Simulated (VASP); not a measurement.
Here is a VASP 6.6.1 calculation.

INCAR

```
SYSTEM = Ca4Ti3CuO12
ALGO = Normal
EDIFF = 1E-6
ENCUT = 520
GGA = PS
ISIF = 2
ISMEAR = -1
ISPIN = 2
ISYM = 0
LASPH = .True.
LCHARG = .False.
LMAXMIX = 4
LORBIT = 11
LREAL = Auto
LWAVE = .False.
MAGMOM = 0 0 0 0 0 0 0 0 2 2 0 0 0 0 0 0 0 0 0 0 0 0 0 0 0 0 0 0 0 0 0 0 0 0 0 0 0 0 0 0
NBANDS = 189
NELM = 150
PREC = Accurate
SIGMA = 0.05
```

File KPOINTS:

```
Automatic mesh
0
Gamma
  1 1 1
  0.25 0.25 0.25
```

File POSCAR:

```
Ca4Ti3CuO12
1.0
    7.6826140000      0.0000000000      0.0000000000
    0.0000000000      7.6826140000      0.0000000000
    0.0000000000      0.0000000000      7.6826140000
Ca Cu Ti O
8 2 6 24
Direct
    0.0035650000      0.9782450000      0.0141920000
    0.9904520000      0.9815190000      0.5249760000
    0.0083900000      0.4817280000      0.0243030000
    0.9977800000      0.4766390000      0.5130820000
    0.5020720000      0.0252220000      0.9862720000
    0.4920730000      0.0197330000      0.4747310000
    0.5066280000      0.5196930000      0.9726280000
    0.4976060000      0.5255700000      0.4851040000
    0.2501030000      0.2510040000      0.2496630000
    0.7495790000      0.7512720000      0.7493300000
    0.2494160000      0.2504190000      0.7486210000
    0.2490470000      0.7511230000      0.2498180000
    0.2494390000      0.7507830000      0.7490020000
    0.7495720000      0.2506560000      0.2493320000
    0.7497690000      0.2508680000      0.7491870000
    0.7498430000      0.7491280000      0.2463900000
    0.2911130000      0.2929970000      0.0049220000
    0.2088690000      0.2085970000      0.4949230000
    0.2121940000      0.7143090000      0.9989840000
    0.2887060000      0.7875780000      0.5002730000
    0.7110920000      0.2873570000      0.0011020000
    0.7891350000      0.2157150000      0.5000130000
    0.7923900000      0.7114080000      0.9949440000
    0.7081410000      0.7932600000      0.5063940000
    0.9958420000      0.2227120000      0.1981270000
    0.0017610000      0.2973850000      0.7761750000
    0.9993930000      0.7966300000      0.2761820000
    0.0032820000      0.7201540000      0.6981920000
    0.5045200000      0.2802870000      0.3023190000
    0.4983590000      0.2052690000      0.7239860000
    0.5021820000      0.7059940000      0.2222610000
    0.4965940000      0.7820780000      0.8014830000
    0.2929780000      0.9969240000      0.2073230000
    0.2105490000      0.0029480000      0.7841400000
    0.2080010000      0.5054620000      0.2920620000
    0.2891720000      0.4990840000      0.7149420000
    0.7113800000      0.9987450000      0.2165170000
    0.7941750000      0.0064000000      0.7921160000
    0.7892580000      0.5042280000      0.2855630000
    0.7051690000      0.4968030000      0.7091090000
```

Potentials or basis: VASP PAW PBE potentials, release 64 (Ca_sv, Cu, Ti_sv, O).

Command:

```console
$ cat potpaw_PBE.64/Ca_sv/POTCAR potpaw_PBE.64/Cu/POTCAR potpaw_PBE.64/Ti_sv/POTCAR potpaw_PBE.64/O/POTCAR > POTCAR
$ mpirun -np 1 vasp_std > vasp.out
```

(1) What does it give for the pressure?

(2) Predict the site moments.

(3) Estimate the net moment.

(4) What does it give for the largest force?

## Answers

(1) -5.6 GPa.

(2) Ca -0.00; Cu +0.41, +0.39; Ti +0.01; O +0.03, +0.01, +0.02, +0.10, +0.11, +0.00, +0.12 (each value once) μB.

(3) 2.00 μB per cell.

(4) 0.295 eV/Å.

Caveat: the PAW data sets were made with another functional, which shifts forces and pressure a little.

Run time: a run of the PBEsol single point behind this (40 atoms in its input) needed 47 min of wall time on one MPI rank of AMD EPYC (Zen 3). The host was shared with other jobs, which can slow a run.
